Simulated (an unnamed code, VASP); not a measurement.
## One calculation of TlSbO2, two programs

Contents of POSCAR:

```
TlSbO2
1.0
    1.7403617695      1.0047983361      6.4105225658
   -1.7403617695      1.0047983361      6.4105225658
    0.0000000000     -2.0095966722      6.4105225658
Tl Sb O
1 1 2
Direct
    1.0000000000      0.0000000000      0.0000000000
    0.5000000000      0.5000000000      0.5000000000
    0.2271237174      0.2271237174      0.2271237174
    0.7728762826      0.7728762826      0.7728762826
```

INCAR.step1

```
SYSTEM = TlSbO2
PREC = Accurate
ENCUT = 520
ISMEAR = -1
SIGMA = 0.02
LREAL = .FALSE.
LASPH = .TRUE.
NELM = 60
NBANDS = 23
GGA = PE
ALGO = Normal
EDIFF = 1E-4
LWAVE = .TRUE.
LCHARG = .FALSE.
```

INCAR.step2

```
SYSTEM = TlSbO2
PREC = Accurate
ENCUT = 520
EDIFF = 1E-6
ISMEAR = -1
SIGMA = 0.02
LREAL = .FALSE.
LASPH = .TRUE.
NELM = 60
ALGO = Normal
ISIF = 2
LWAVE = .FALSE.
LCHARG = .FALSE.
METAGGA = R2SCAN
LMIXTAU = .TRUE.
NBANDS = 23
ISTART = 1
```

File KPOINTS:

```
regular mesh
0
G
  8 8 8
  0 0 0
```

Input for the unnamed code:

```yaml
crystal:
  lattice:
    - [1.7403617695, 1.0047983361, 6.4105225658]
    - [-1.7403617695, 1.0047983361, 6.4105225658]
    - [0.0, -2.0095966722, 6.4105225658]
  atoms:
    - { symbol: Tl, position: [1.0, 0.0, 0.0] }
    - { symbol: Sb, position: [0.5, 0.5, 0.5] }
    - { symbol: O, position: [0.2271237174, 0.2271237174, 0.2271237174] }
    - { symbol: O, position: [0.7728762826, 0.7728762826, 0.7728762826] }
kpoints:
  mp_grid: { grid: [8, 8, 8] }
hamiltonian:
  xc: r2scan
scf:
  occupations: { method: fermi_dirac, width: 0.02 }
  n_extra_bands: 5
output:
  forces: true
  stress: true
  eigenvalues: true
```

Alike in both runs: task single point; functional r2SCAN; k mesh 8 × 8 × 8; occupations fermi-dirac, width 0.02 eV; no spin polarisation.

|  | VASP | unnamed code |
| --- | --- | --- |
| version | VASP 6.6.1 | unnamed code |
| potentials or method | VASP PAW PBE potentials, release 64 (Tl_d, Sb, O) | plane waves, PAW |
| plane-wave cutoff (eV) | 520 | 500 |
| valence electrons in the cell | 30 | 40 |

```csv
,VASP,unnamed code,unnamed code less VASP
pressure (GPa),2.5,3.1,+0.59
"traceless stress, the component that is largest in VASP (GPa)",-0.06,-0.19,-0.129
rms of the force components (eV/Å),0.028,0.048,+0.0206
```

VASP's potentials were made for PBE, not for r2SCAN. Atom by atom the forces differ by 0.021 eV/Å (rms over components). The functional is the same, so the differences come from potentials, cutoffs and numerics. VASP's potentials hold 30 valence electrons a cell and the unnamed code's 40, so a difference there can come from the potentials and not from the codes.

Neither program's run includes spin-orbit coupling.

Cost of the runs:

|  | unnamed code | VASP |
| --- | --- | --- |
| wall time | 7.1 s | not given |
| run on | 2 threads | 1 core |
| processor | Arm Neoverse V2 | Intel Xeon 6975P-C (Granite Rapids) |
| launch command | `dft run input.yaml --threads 2 --pin off --max-ram 2764MiB --backend cpu --events-out ev --progress --plain --runs-dir out` | `mpirun -np 1 vasp_std > vasp.out` |

Each time is that of a single run on a host shared with other jobs, which can slow it. A time includes anything else that the run computed. The unnamed code was a development build.
